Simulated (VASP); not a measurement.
## MnSb: single point with PBE

MnSb:

```
Sb Mn
1.0
     4.15000    0.00000    0.00000
    -2.07500    3.59401    0.00000
     0.00000    0.00000    5.78000
Sb Mn
2 2
Direct
  0.66667 0.33333 0.75000
  0.33333 0.66667 0.25000
  0.00000 0.00000 0.50000
  0.00000 0.00000 0.00000
```

| Property | Result |
| --- | --- |
| Program | VASP 6.6.1 |
| Task | single point |
| Functional | PBE |
| Potentials or basis | VASP PAW PBE potentials, release 64 (Sb, Mn_pv) |
| Cutoff | 520 eV |
| k mesh | 7 × 7 × 5 |
| Occupations | gaussian, width 0.015 eV |
| Spin | collinear spin, ferromagnetic start |
| Starting moments | [0.0, 0.0, 4.0, 4.0] μB |
| Dipole correction | no |
| Further INCAR settings | ALGO = Normal; EDIFF = 1e-06; NBANDS = 30 |

```json
{
  "Pressure": "-3.4 GPa",
  "Net moment": "6.68 μB per cell",
  "Site moments": "Sb -0.13; Mn +3.39 μB",
  "Valence electrons inside the program's atomic spheres": "Sb 2.44; Mn 11.51"
}
```

Stress tensor (GPa, compression positive):
```
-3.04  0.00  0.00
 0.00 -3.04  0.00
 0.00  0.00 -4.26
```

Levels at points of the mesh, in eV from the Fermi level:
Spin up:
```tsv
k point	band 17	band 18	band 19	band 20	band 21	band 22	band 23	band 24	band 25	band 26
(0.00, 0.00, 0.00)	-1.85	-1.85	-0.50	0.52	0.52	2.29	2.29	2.65	3.04	4.32
```
Spin down:
```csv
k point,band 13,band 14,band 15,band 16,band 17,band 18
"(0.00, 0.00, 0.00)",0.04,0.04,0.33,0.33,0.58,0.58
```

Run time: 54 s on 1 thread of Intel(R) Xeon(R) 6975P-C (Granite Rapids), on a shared host, peak memory 0.3 GiB.

Caveat: the cell stands under tension; spin-orbit coupling is left out, which moves the levels of the heavy elements; the run started ferromagnetic, and an antiferromagnetic order may lie lower in energy.
